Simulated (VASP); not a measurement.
# TmF (P-6m2) in VASP: single point with PBE

Aim: the single point of TmF with PBE.

Everything below comes from runs of VASP 6.6.1. Logs are shortened: lines on timing, memory, paths and dates and some standing lists are left out, and cuts for length are marked.

## 1. The cell of the first run

Symmetry: P-6m2, No. 187, hexagonal system. The conventional cell has a = 3.251 Å, b = 3.251 Å, c = 3.847 Å, α = 90.00°, β = 90.00°, γ = 120.00°. Tm (site symmetry -6m2) has 6 F at 2.69 Å and 6 Tm at 3.25 Å within 3.5 Å. Within 3.5 Å of F (site symmetry -6m2) lie 6 Tm at 2.69 Å and 6 F at 3.25 Å.

## 2. Single point, PBE

File POSCAR:

```
TmF
1.0
    3.2510053575      0.0000000000      0.0000000000
   -1.6255026787      2.8154532275      0.0000000000
    0.0000000000      0.0000000000      3.8473808786
Tm F
1 1
Direct
    0.6666666667      0.3333333333      0.0000000000
    0.0000000000      0.0000000000      0.5000000000
```

File INCAR.step1:

```
SYSTEM = TmF
  PREC = Accurate
  ENCUT = 520
  EDIFF = 1E-6
  ISMEAR = 0
  SIGMA = 0.1
  LREAL = .FALSE.
  LASPH = .TRUE.
  NELM = 200
  ALGO = Normal
  ISIF = 2
  LWAVE = .FALSE.
  LCHARG = .TRUE.
  LMAXMIX = 6
  GGA = PE
  NBANDS = 15
  GGA_COMPAT = .FALSE.
  NEDOS = 2001
  LORBIT = 11
```

File KPOINTS.step1:

```
Automatic mesh
0
G
  18 18 14
  0 0 0
```

File INCAR.step2:

```
SYSTEM = TmF
  PREC = Accurate
  ENCUT = 520
  EDIFF = 1E-6
  ISMEAR = -5
  SIGMA = 0.1
  LREAL = .FALSE.
  LASPH = .TRUE.
  NELM = 200
  ALGO = Normal
  ISIF = 2
  LWAVE = .FALSE.
  LCHARG = .FALSE.
  LMAXMIX = 6
  GGA = PE
  LORBIT = 11
  NBANDS = 15
  NEDOS = 1001
  ICHARG = 11
  GGA_COMPAT = .FALSE.
```

File KPOINTS.step2:

```
Automatic mesh
0
G
  27 27 21
  0 0 0
```

Potentials or basis: VASP PAW PBE potentials, release 64 (Tm_3, F), 4f in core.

Started as:

```
$ cat potpaw_PBE.64/Tm_3/POTCAR potpaw_PBE.64/F/POTCAR > POTCAR
$ cp INCAR.step1 INCAR
$ cp KPOINTS.step1 KPOINTS
$ mpirun -np 1 vasp_std > vasp.out
$ cp INCAR.step2 INCAR
$ cp KPOINTS.step2 KPOINTS
$ mpirun -np 1 vasp_std > vasp.out
```

OUTCAR:

```text
SYSTEM = TmF
   PREC = Accurate
   ENCUT = 520
   EDIFF = 1E-6
   ISMEAR = -5
   LREAL = .FALSE.
   LASPH = .TRUE.
   NELM = 200
   ISIF = 2
   GGA = PE
   LORBIT = 11
   ICHARG = 11

 ion  position               nearest neighbor table
   1  0.667  0.333  0.000-   2 2.69   2 2.69   2 2.69   2 2.69   2 2.69   2 2.69
   2  0.000  0.000  0.500-   1 2.69   1 2.69   1 2.69   1 2.69   1 2.69   1 2.69

  LATTYP: Found a hexagonal cell.
 ALAT       =     3.2510053575
 C/A-ratio  =     1.1834434138

  Lattice vectors:

 A1 = (   3.2510053575,   0.0000000000,   0.0000000000)
 A2 = (  -1.6255026787,   2.8154532275,   0.0000000000)
 A3 = (   0.0000000000,   0.0000000000,   3.8473808786)

Analysis of symmetry for initial positions (statically):
=====================================================================
 Subroutine PRICEL returns:
 Original cell was already a primitive cell.

 Routine SETGRP: Setting up the symmetry group for a
 hexagonal supercell.

 Subroutine GETGRP returns: Found 12 space group operations
 (whereof 12 operations were pure point group operations)
 out of a pool of 24 trial point group operations.

The static configuration has the point symmetry D_3h.

Analysis of symmetry for dynamics (positions and initial velocities):
=====================================================================
 Subroutine PRICEL returns:
 Original cell was already a primitive cell.

 Routine SETGRP: Setting up the symmetry group for a
 hexagonal supercell.

 Subroutine GETGRP returns: Found 12 space group operations
 (whereof 12 operations were pure point group operations)
 out of a pool of 24 trial point group operations.

The dynamic configuration has the point symmetry D_3h.

 Subroutine INISYM returns: Found 12 space group operations
 (whereof 12 operations are pure point group operations),
 and found     1 'primitive' translations

----------------------------------------------------------------------------------------

                                     Primitive cell

  volume of cell :      35.2153

  direct lattice vectors                    reciprocal lattice vectors
     3.251005357  0.000000000  0.000000000     0.307597155  0.177591300  0.000000000
    -1.625502679  2.815453227  0.000000000     0.000000000  0.355182601  0.000000000
     0.000000000  0.000000000  3.847380879     0.000000000  0.000000000  0.259917079

  length of vectors
     3.251005357  3.251005358  3.847380879     0.355182601  0.355182601  0.259917079

  position of ions in fractional coordinates (direct lattice)
     0.666666667  0.333333333  0.000000000
     0.000000000  0.000000000  0.500000000

  ion indices of the primitive-cell ions
   primitive index   ion index
                 1           1
                 2           2

----------------------------------------------------------------------------------------

 KPOINTS: Automatic mesh

Automatic generation of k-mesh.
 Grid dimensions read from file:
 generate k-points for:   27   27   21

 Generating k-lattice:

  Cartesian coordinates                     Fractional coordinates (reciprocal lattice)
     0.011392487  0.006577456  0.000000000     0.037037037 -0.000000000  0.000000000
     0.000000000  0.013154911  0.000000000     0.000000000  0.037037037  0.000000000
     0.000000000  0.000000000  0.012377004     0.000000000  0.000000000  0.047619048

  Length of vectors
     0.013154911  0.013154911  0.012377004

  Shift w.r.t. Gamma in fractional coordinates (k-lattice)
     0.000000000  0.000000000  0.000000000

 TETIRR: Found  15156 inequivalent tetrahedra from    91854

 Subroutine IBZKPT returns following result:
 ===========================================

 Found    825 irreducible k-points:

 Following reciprocal coordinates:
            Coordinates               Weight
  0.000000  0.000000  0.000000      1.000000
  0.037037 -0.000000  0.000000      6.000000
  0.074074 -0.000000  0.000000      6.000000
  0.111111 -0.000000  0.000000      6.000000
  0.148148  0.000000  0.000000      6.000000
  0.185185  0.000000  0.000000      6.000000
[... 16 lines left out ...]
  0.333333  0.037037  0.000000     12.000000
  0.370370  0.037037  0.000000     12.000000
 [... further k-points ...]
   k-points           NKPTS =    825   k-points in BZ     NKDIM =    825   number of bands    NBANDS=     15
   number of dos      NEDOS =   1001   number of ions     NIONS =      2
   total plane-waves  NPLWV =  17280
   dimension x,y,z NGX =    24 NGY =   24 NGZ =   30
   dimension x,y,z NGXF=    48 NGYF=   48 NGZF=   60
   ions per type =               1   1
   NGX,Y,Z   is equivalent  to a cutoff of  12.27, 12.27, 12.96 a.u.
   NGXF,Y,Z  is equivalent  to a cutoff of  24.55, 24.55, 25.93 a.u.
 SYSTEM =  TmF
   PREC   = accura    normal or accurate (medium, high low for compatibility)
   ISTART =      0    job   : 0-new  1-cont  2-samecut
   ICHARG =     11    charge: 1-file 2-atom 10-const
   ISPIN  =      1    spin polarized calculation?
   LNONCOLLINEAR =      F non collinear calculations
   LSORBIT =      F    spin-orbit coupling
   LASPH  =      T    aspherical Exc in radial PAW
   ENCUT  =  520.0 eV  38.22 Ry    6.18 a.u.   6.04  6.04  7.15*2*pi/ulx,y,z
   NELM   =    200;   NELMIN=  2; NELMDL=  0     # of ELM steps
   EDIFF  = 0.1E-05   stopping-criterion for ELM
   LREAL  =      F    real-space projection
   EDIFFG = 0.1E-04   stopping-criterion for IOM
   NSW    =      0    number of steps for IOM
   IBRION =     -1    ionic relax: 0-MD 1-quasi-New 2-CG
   NFREE  =      0    steps in history (QN), initial steepest desc. (CG)
   ISIF   =      2    stress and relaxation
   ISYM   =      2    0-nonsym 1-usesym 2-fastsym
   POTIM  = 0.5000    time-step for ionic-motion
   TEBEG  =    0.0;   TEEND  =   0.0 temperature during run
   PSTRESS=    0.0 pullay stress
   NELECT =      16.0000    total number of electrons
   NUPDOWN=      -1.0000    fix difference up-down
   EMIN   =  10.00;   EMAX   =-10.00  energy-range for DOS
   EFERMI =   0.00;   METHOD = LEGACY
   ISMEAR =    -5;   SIGMA  =   0.10  broadening in eV -4-tet -1-fermi 0-gaus
   EFERMI_NEDOS =   21; number of points for ismear=-14 and -15
   IALGO  =     38    algorithm
   IMIX   =      4    mixing-type and parameters
     AMIX     =   0.40;   BMIX     =  1.00
     AMIX_MAG =   1.60;   BMIX_MAG =  1.00
  volume/ion in A,a.u.               =      17.61       118.82
  Fermi-wavevector in a.u.,A,eV,Ry     =   1.258552  2.378318 21.550984  1.583953
  Thomas-Fermi vector in A             =   2.392156
   LORBIT       =     11    0 simple, 1 ext, 2 COOP (PROOUT), +10 PAW based schemes
   GGA     = PE    functional components
   LHFCALC =     F    Hartree Fock is set to
   AEXX    =    0.0000 exact exchange contribution
   IVDW    =     0    specifies the selected vdW correction
   LEPSILON=     F    determine dielectric tensor
   LRPA    =     F    only Hartree local field effects (RPA)
 non-spin polarized calculation
 Fermi weights with tetrahedron method with Bloechl corrections
  energy-cutoff  :      520.00
  volume of cell :       35.22
 maximum number of plane-waves:       969

 number of electron      16.0000018 magnetization

 Free energy of the ion-electron system (eV)
  ---------------------------------------------------
  ext. energy  EPLUGINS =         0.00000000
  ---------------------------------------------------
  free energy    TOTEN  =       -10.18701510 eV

  energy without entropy =      -10.18701510  energy(sigma->0) =      -10.18701510

 E-fermi :   4.8672     XC(G=0): -10.2811

 val. band max:        4.8926421577   @ k =   0.2963   0.2963   0.0952
 cond. band min:       4.8639485870   @ k =   0.1481   0.0000   0.1429
 fundamental gap:     -0.0286935708
 Fermi energy:         4.8671624745

 k-point     1 :       0.0000    0.0000    0.0000
  band No.  band energies     occupation
      1     -21.9875      2.00000
      2     -21.3856      2.00000
      3     -21.1501      2.00000
      4     -21.1501      2.00000
      5      -2.9297      2.00000
      6      -2.3768      2.00000
      7      -2.3768      2.00000
      8       0.6051      2.00000
      9       4.1294      2.00000
     10       6.8118      0.00000
     11       6.8118      0.00000
     12       9.4058      0.00000
     13       9.4058      0.00000
     14      13.5158      0.00000
     15      14.9991      0.00000

 k-point     2 :       0.0370   -0.0000    0.0000
  band No.  band energies     occupation
      1     -21.9858      2.00000
      2     -21.4089      2.00000
      3     -21.1527      2.00000
      4     -21.1358      2.00000
      5      -2.9338      2.00000
      6      -2.4083      2.00000
      7      -2.3784      2.00000
      8       0.6651      2.00000
      9       4.1622      2.00000
     10       6.7558      0.00000
     11       6.8510      0.00000
     12       9.3444      0.00000
     13       9.3897      0.00000
     14      13.5809      0.00000
     15      15.0696      0.00000

 k-point     3 :       0.0741   -0.0000    0.0000
  band No.  band energies     occupation
      1     -21.9807      2.00000
      2     -21.4672      2.00000
      3     -21.1606      2.00000
      4     -21.1036      2.00000
      5      -2.9459      2.00000
      6      -2.4970      2.00000
      7      -2.3831      2.00000
      8       0.8393      2.00000
      9       4.2574      2.00000
     10       6.5997      0.00000
     11       6.9683      0.00000
     12       9.1735      0.00000
     13       9.3427      0.00000
     14      13.7631      0.00000
     15      15.2461      0.00000
[... 343 lines left out ...]
 k-point    23 :       0.3333    0.0370    0.0000
  band No.  band energies     occupation
      1     -22.1496      2.00000
      2     -21.8834      2.00000
      3     -21.3157      2.00000
      4     -20.8750      2.00000
      5      -3.6227      2.00000
      6      -3.1707      2.00000
      7      -2.4917      2.00000
      8       3.1885      2.00000
      9       5.6417      0.00000
     10       6.4237      0.00000
     11       7.0606      0.00000
     12       8.5692      0.00000
     13      10.0349      0.00000
     14      14.0358      0.00000
     15      16.0698      0.00000

 k-point    24 :       0.3704    0.0370    0.0000
  band No.  band energies     occupation
      1     -22.2134      2.00000
      2     -21.8724      2.00000
      3     -21.3325      2.00000
      4     -20.8590      2.00000
      5      -3.7172      2.00000
      6      -3.1954      2.00000
      7      -2.5046      2.00000
      8       3.1744      2.00000
      9       5.9295      0.00000
     10       6.8090      0.00000
     11       6.8852      0.00000
     12       8.4935      0.00000
     13      10.5732      0.00000
     14      13.8497      0.00000
     15      16.2576      0.00000

 [... further k-points ...]
[... 5 lines left out ...]
  --------------------------------------------------------------------------------------
  -------------------------------------------------------------------------------------
  Total       -0.0124958     -0.0124958     -0.1614889     -0.0000000      0.0000000      0.0000000
  in kB       -0.5685167     -0.5685167     -7.3472024     -0.0000000      0.0000000      0.0000000
  external PRESSURE =      -2.8280786 kB  Pullay stress =       0.0000000 kB

 VOLUME and BASIS-vectors are now :
 -----------------------------------------------------------------------------
  energy-cutoff  :      520.00
  volume of cell :       35.22
      direct lattice vectors                 reciprocal lattice vectors
     3.251005357  0.000000000  0.000000000     0.307597155  0.177591300  0.000000000
    -1.625502679  2.815453227  0.000000000     0.000000000  0.355182601  0.000000000
     0.000000000  0.000000000  3.847380879     0.000000000  0.000000000  0.259917079

 POSITION                                       TOTAL-FORCE (eV/Angst)
 -----------------------------------------------------------------------------------
      1.62550      0.93848      0.00000         0.000000     -0.000000      0.000000
      0.00000      0.00000      1.92369        -0.000000      0.000000      0.000000
 -----------------------------------------------------------------------------------
    total drift:                               -0.000535      0.000309      0.000000

  FREE ENERGIE OF THE ION-ELECTRON SYSTEM (eV)
  ---------------------------------------------------
  free  energy   TOTEN  =       -10.1870151009 eV

  energy  without entropy=      -10.1870151009  energy(sigma->0) =      -10.18701510

 total charge

# of ion       s       p       d       tot
------------------------------------------
    1        0.515   6.475   1.156   8.146
    2        1.744   4.304   0.000   6.048
--------------------------------------------------
tot          2.258  10.779   1.156  14.193
```

Wall time 1.9 min (1 thread of Intel Xeon 6975P-C (Granite Rapids), shared host); peak memory 0.53 GiB.

What came out:

* Valence electrons inside the program's atomic spheres: Tm 8.15; F 6.05

Levels at points of the mesh, in eV from the Fermi level:
```
           k point  band 5  band 6  band 7  band 8  band 9  band 10  band 11  band 12
(0.00, 0.00, 0.00)   -7.80   -7.24   -7.24   -4.26   -0.74     1.94     1.94     4.54
```

Caveat: spin-orbit coupling is left out, which moves the levels of the heavy elements; the 4f electrons are frozen in the core, so they carry no moment and show no levels; the run has no spin polarisation; tetrahedron occupations give inexact forces and stress in metals.
